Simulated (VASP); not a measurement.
Input of a VASP 6.6.1 run:

INCAR

```
SYSTEM = Mo
ALGO     = Normal         ! electronic algorithm
EDIFF    = 1E-6           ! SCF threshold, eV
ENCUT    = 500            ! plane-wave cutoff, eV
GGA      = PE             ! functional
GGA_COMPAT= .FALSE.      
ISIF     = 2              ! what is computed and relaxed
ISMEAR   = 0              ! smearing method
LASPH    = .TRUE.         ! aspherical terms in the spheres
LCHARG   = .FALSE.        ! write CHGCAR
LREAL    = .FALSE.        ! projectors in reciprocal space
LWAVE    = .FALSE.        ! write WAVECAR
NBANDS   = 13             ! bands
NELM     = 120            ! most SCF steps
PREC     = Accurate       ! precision mode
SIGMA    = 0.1            ! smearing width, eV
```

File KPOINTS:

```
k-points
0
G
  8 8 8
  0 0 0
```

The input POSCAR:

```
Mo
1.0
   -1.5816435881      1.5816435881      1.5816435881
    1.5816435881     -1.5816435881      1.5816435881
    1.5816435881      1.5816435881     -1.5816435881
Mo
1
Direct
    0.0000000000      0.0000000000      0.0000000000
```

Potentials or basis: VASP PAW PBE potentials, release 64 (Mo_sv).

Command:

```sh
$ cat potpaw_PBE.64/Mo_sv/POTCAR > POTCAR
$ mpirun -np 1 vasp_std > vasp.out
```

**Question.** Predict the band gap on the k mesh.

**Answer.** Zero (bands 7 and 8 overlap by 5.25 eV).

**Question.** Estimate the pressure.

**Answer.** 0.5 GPa.

The PBE single point behind this took 4.8 s of wall time on one MPI rank of Intel Xeon 8481C. The host was shared, so the time is rough.
